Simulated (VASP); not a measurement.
Wanted: the native input for a VASP 6.6.1 run.

```yaml
Task: single point
Functional: PBEsol
Potentials_or_basis: VASP PAW PBE potentials, release 64 (Tl_d, Rh_pv)
Cutoff: 520 eV
k_mesh: 5 × 5 × 5
Occupations: fermi-dirac, width 0.1 eV
Spin: no spin polarisation
Dipole_correction: no
Further_INCAR_settings: ALGO = Normal; EDIFF = 1e-06; NBANDS = 78
```

The structure of Tl4Rh lies in POSCAR:

```
Tl4Rh
1.0
    0.0000000000      5.0042910000      0.0000000000
    5.8020230000     -2.5021460000      0.0000000000
   -1.5453260000      2.5021460000     -8.7275180000
Tl Rh
8 2
Direct
    0.4045100000      0.2581400000      0.4491200000
    0.5954900000      0.7418600000      0.5508800000
    0.1514700000      0.2613700000      0.9584300000
    0.8485300000      0.7386300000      0.0415700000
    0.1251300000      0.9291100000      0.6788500000
    0.8748700000      0.0708900000      0.3211500000
    0.5516900000      0.2184700000      0.1150900000
    0.4483100000      0.7815300000      0.8849100000
    0.1816100000      0.6505100000      0.2872900000
    0.8183900000      0.3494900000      0.7127100000
```

The input as run:

INCAR

```
SYSTEM = Tl4Rh
ALGO = Normal ; EDIFF = 1E-6
ENCUT = 520 ; GGA = PS
ISIF = 2 ; ISMEAR = -1
LASPH = .True. ; LCHARG = .False.
LREAL = .False. ; LWAVE = .False.
NBANDS = 78 ; NELM = 60
PREC = Accurate ; SIGMA = 0.1
```

KPOINTS

```
k-points
0
Gamma
  5 5 5
  0 0 0
```

Potentials or basis: VASP PAW PBE potentials, release 64 (Tl_d, Rh_pv).

The run is started by

```console
$ cat potpaw_PBE.64/Tl_d/POTCAR potpaw_PBE.64/Rh_pv/POTCAR > POTCAR
$ mpirun -np 1 vasp_std > vasp.out
```

Results of the run:

| Property | Result |
| --- | --- |
| Pressure | 1.3 GPa |
| Largest force | 1.345 eV/Å |
| Band gap on the k mesh | zero (bands 67 and 68 overlap by 0.46 eV) |

Caveat: the PAW data sets were made with another functional, which shifts forces and pressure a little; spin-orbit coupling is left out, which moves the levels of the heavy elements.

Wall time 14 min on 1 thread of Intel(R) Xeon(R) Processor (Emerald Rapids), with other jobs on the host, peak memory 0.72 GiB.
